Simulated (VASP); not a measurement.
MnCu:

```xyz
2
Lattice="-1.8852 -1.8852 -3.6930 -1.8852 -3.6930 -1.8852 -3.6930 -1.8852 -1.8852" Properties=species:S:1:pos:R:3 pbc="T T T"
Mn    0.0000    0.0000    0.0000
Cu   -3.7317   -3.7317   -3.7317
```

Base run:

| Property | Result |
| --- | --- |
| Program | VASP 6.6.1 |
| Functional | PBE |
| Potentials or basis | VASP PAW PBE potentials, release 64 (Mn_pv, Cu) |
| Cutoff | 520 eV |
| k mesh | 18 × 18 × 18 |
| Occupations | gaussian, width 0.1 eV |
| Spin | no spin polarisation |

Its results: band gap on the k mesh zero (bands 12 and 13 overlap by 1.13 eV); pressure -12.7 GPa.

**Question.** The run is repeated on the same cell with these changes: functional from PBE to r2SCAN; further incar settings from ALGO = Fast; EDIFF = 1e-07; NBANDS = 19 to ALGO = Normal; EDIFF = 1e-06; NBANDS = 19. What comes out?

**Answer.** Band gap on the k mesh zero (bands 12 and 13 overlap by 1.29 eV); pressure -18.7 GPa.

Caveats: the cell stands under tension; the run has no spin polarisation; the PAW data sets were made with another functional, which shifts forces and pressure a little (at least some runs).

Wall-clock times with 2 atoms in the input: PBE single point, 6.1 min; r2SCAN single point, 21 min. They ran on one MPI rank of Intel Xeon 6975P-C (Granite Rapids). Launch command: `mpirun -np 1 vasp_std > vasp.out`. This isn't a like-for-like benchmark. The hosts were shared with other jobs, which can slow a run.
